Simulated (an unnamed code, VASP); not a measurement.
V in VASP and in the unnamed code

File INCAR:

```
  ALGO = All
  EDIFF = 1E-6
  ENCUT = 530
  GGA = PE
  GGA_COMPAT = F
  ISEARCH = 1
  ISIF = 2
  ISMEAR = -1
  ISPIN = 2
  KPAR = 4
  LASPH = T
  LCHARG = F
  LDAU = T
  LDAUJ = 0
  LDAUL = 2
  LDAUPRINT = 1
  LDAUTYPE = 2
  LDAUU = 6
  LMAXMIX = 4
  LORBIT = 11
  LREAL = F
  LWAVE = F
  MAGMOM = 1.73 0.41
  NBANDS = 24
  NELM = 300
  PREC = Accurate
  SIGMA = 0.05
```

Contents of KPOINTS:

```
k-points
0
Gamma
  9 5 9
```

POSCAR

```
V
1.0
    0.0000000000      0.0000000000      3.0287000000
    3.0287000000     -3.0287000000      0.0000000000
    1.5143500000      1.5143500000     -1.5143500000
V
2
Direct
    0.0000000000      0.0000000000      0.0000000000
    0.5000000000      0.5000000000      0.0000000000
```

input.yaml

```yaml
crystal:
  lattice:
    - [0.0, 0.0, 3.0287]
    - [3.0287, -3.0287, 0.0]
    - [1.51435, 1.51435, -1.51435]
  atoms:
    - { symbol: V, position: [0.0, 0.0, 0.0], spin: 1.73 }
    - { symbol: V, position: [0.5, 0.5, 0.0], spin: 0.41 }
kpoints:
  mp_grid: { grid: [9, 5, 9] }
scf:
  occupations: { method: fermi_dirac, width: 0.05 }
hamiltonian:
  xc: pbe
  pseudopotentials: { kind: all_electron, lapw: { basis_error: 0.001 } }
  hubbard:
    sites: [{ species: V, l: d, u_eff: 6 }]
    double_counting: fll
    projectors: ortho-atomic
magnetization:
  spin_polarized: true
output:
  forces: true
  stress: true
  eigenvalues: true
  hubbard: {}
```

Alike in both runs: task single point; functional PBE; k mesh 9 × 5 × 9; occupations fermi-dirac, width 0.05 eV; collinear spin; Hubbard terms V d U = 6.0 eV.

|  | VASP | unnamed code |
| --- | --- | --- |
| version | VASP 6.6.1 | unnamed code |
| potentials or method | VASP PAW PBE potentials, release 64 (V_sv), cutoff 530 eV | all-electron LAPW, scalar-relativistic |

The unnamed code gave:

| Property | Result |
| --- | --- |
| gap on the k mesh at the Fermi level (eV) | none |
| net moment per atom (μB) | 0.00 |
| size of the moment on the site where the two differ most (μB) | 3.15 |

Problem. Estimate VASP's values.

Solution. gap on the k mesh at the Fermi level (eV): none; net moment per atom (μB): 0.00; size of the moment on the site where the two differ most (μB): 2.51.

Site moments also hang on the region over which each program counts them. The programs project onto different local orbitals, so the same U acts differently, and such runs can settle in different states. A gap of «none» marks a metal or a gap that the smearing closes. The unnamed code ran all-electron here, and VASP with PAW potentials.

Noted on the unnamed code's run: the k mesh is thin for a metal, which can move the energy by tens of meV per atom; the magnetic state may not be the lowest; U is the effective U less J, on atomic orbitals that reach past the spheres.

How long it took:

- unnamed code: 98 s of wall time on 2 threads of an AMD EPYC 7R13 (Zen 3), started by `dft run input.yaml --threads 2 --pin off --max-ram 6144MiB --backend cpu --events-out ev --progress --plain --runs-dir out`.

Each time is that of a single run on a host shared with other jobs, which can slow it. A time includes anything else that the run computed. The unnamed code was a development build.
